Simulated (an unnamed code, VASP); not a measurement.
Si2Ge3: VASP beside the unnamed code

```
Si Ge
1.0
     3.11785    0.00000    0.00000
    -1.55892    2.70013    0.00000
     0.00000    0.00000   21.19099
Si Ge
4 6
Direct
  0.33333 0.66667 0.64238
  0.66667 0.33333 0.35642
  0.66667 0.33333 0.55467
  0.66667 0.33333 0.94610
  0.33333 0.66667 0.04248
  0.33333 0.66667 0.26056
  0.33333 0.66667 0.45541
  0.33333 0.66667 0.84881
  0.66667 0.33333 0.15253
  0.66667 0.33333 0.74064
```

Alike in both runs: functional PBE; k mesh 6 × 6 × 1; occupations gaussian, width 0.1 eV; no spin polarisation.

The unnamed code relaxed the structure, and its values are those at the end. VASP's run is a single point on that final structure, the one shown.

```csv
,VASP,unnamed code
version,VASP 6.6.1,unnamed code
potentials or method,"VASP PAW PBE potentials, release 64 (Si, Ge_d)","scalar-relativistic, plane waves, PAW"
plane-wave cutoff (eV),520,420
valence electrons in the cell,100,100
```

```tsv
	VASP	unnamed code	unnamed code less VASP
gap on the k mesh at the Fermi level (eV)	none	none	-
pressure (GPa)	-0.1	0.0	+0.08
rms of the force components (eV/Å)	0.012	0.012	-0.0006
```

A gap of «none» marks a metal or a gap that the smearing closes.

The k mesh is coarse, so the values compare programs but aren't converged.

Time and hardware:

- unnamed code: 146 s of wall time on 1 thread of an Arm Neoverse V1, started by `dft run input.yaml --threads 1 --pin off --max-ram 2560MiB --backend cpu --events-out ev --progress --plain --runs-dir out`.

Each run was timed once on a host shared with other jobs, which can slow it. The unnamed code's time covers its whole relaxation, of 16 steps. The unnamed code was a development build.
